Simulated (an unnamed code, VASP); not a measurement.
**One calculation of BiTe, two programs**

```xyz
8
Lattice="6.5024 0.0000 0.0000 0.0000 -6.5024 0.0000 0.0000 0.0000 -6.5024" Properties=species:S:1:pos:R:3 pbc="T T T"
Bi    0.0000   -6.5024   -6.5024
Bi    3.2512   -3.2512   -6.5024
Bi    3.2512   -6.5024   -3.2512
Bi    0.0000   -3.2512   -3.2512
Te    3.2512    0.0000    0.0000
Te    0.0000   -3.2512    0.0000
Te    0.0000    0.0000   -3.2512
Te    3.2512   -3.2512   -3.2512
```

Alike in both runs: task single point; functional PBE; k mesh 10 × 10 × 10; occupations gaussian, width 0.15 eV; no spin polarisation.

```csv
,VASP,unnamed code
version,VASP 6.6.1,unnamed code
potentials or method,"VASP PAW PBE potentials, release 64 (Bi_d, Te)","scalar-relativistic, plane waves, PAW"
plane-wave cutoff (eV),520,420
valence electrons in the cell,84,124
```

```csv
,VASP,unnamed code,unnamed code less VASP
gap on the k mesh at the Fermi level (eV),none,none,-
pressure (GPa),0.0,0.0,+0.05
```

A gap of «none» marks a metal or a gap that the smearing closes. The functional is the same, so the differences come from potentials, cutoffs and numerics. VASP's potentials hold 84 valence electrons a cell and the unnamed code's 124, so a difference there can come from the potentials and not from the codes.

Spin-orbit coupling is off throughout. Noted on VASP's run: too few bands were computed for a metal, which touches its energy and stress.

Cost of the runs:

|  | VASP | unnamed code |
| --- | --- | --- |
| wall time | not given | 77 s |
| run on | 1 core | 2 threads |
| processor | Intel Xeon 8259CL | Intel Xeon at 2.5 GHz (Skylake/Cascade Lake) |
| launch command | `mpirun -np 1 vasp_std > vasp.out` | `dft run input.yaml --threads 2 --pin off --max-ram 5120MiB --backend cpu --events-out ev --progress --plain --runs-dir out` |

Each time is that of a single run on a host shared with other jobs, which can slow it. A run may also have computed things that aren't shown. The unnamed code was a development build. These times show the scale of the cost.
